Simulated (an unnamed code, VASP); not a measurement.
# Two plane-wave programs on AlAu

```xyz
2
Lattice="3.2239 0.0000 0.0000 0.0000 3.2239 0.0000 0.0000 0.0000 3.2239" Properties=species:S:1:pos:R:3 pbc="T T T"
Al    0.0000    0.0000    0.0000
Au    1.6120    1.6120    1.6120
```

Alike in both runs: task single point; functional r2SCAN; k mesh 6 × 6 × 6; occupations gaussian, width 0.1 eV; no spin polarisation.

|  | VASP | unnamed code |
| --- | --- | --- |
| version | VASP 6.6.1 | unnamed code |
| potentials or method | VASP PAW PBE potentials, release 64 (Al, Au) | scalar-relativistic, plane waves, PAW |
| plane-wave cutoff (eV) | 550 | 500 |
| valence electrons in the cell | 14 | 22 |

|  | VASP | unnamed code | unnamed code less VASP |
| --- | --- | --- | --- |
| gap on the k mesh at the Fermi level (eV) | none | none | - |
| pressure (GPa) | -4.8 | -4.5 | +0.31 |

VASP's potentials were made for PBE, not for r2SCAN. A gap of «none» marks a metal or a gap that the smearing closes. With one functional, cell and mesh, what is left measures potentials, basis and numerics. VASP's potentials hold 14 valence electrons a cell and the unnamed code's 22, so a difference there can come from the potentials and not from the codes.

Neither program's run includes spin-orbit coupling.
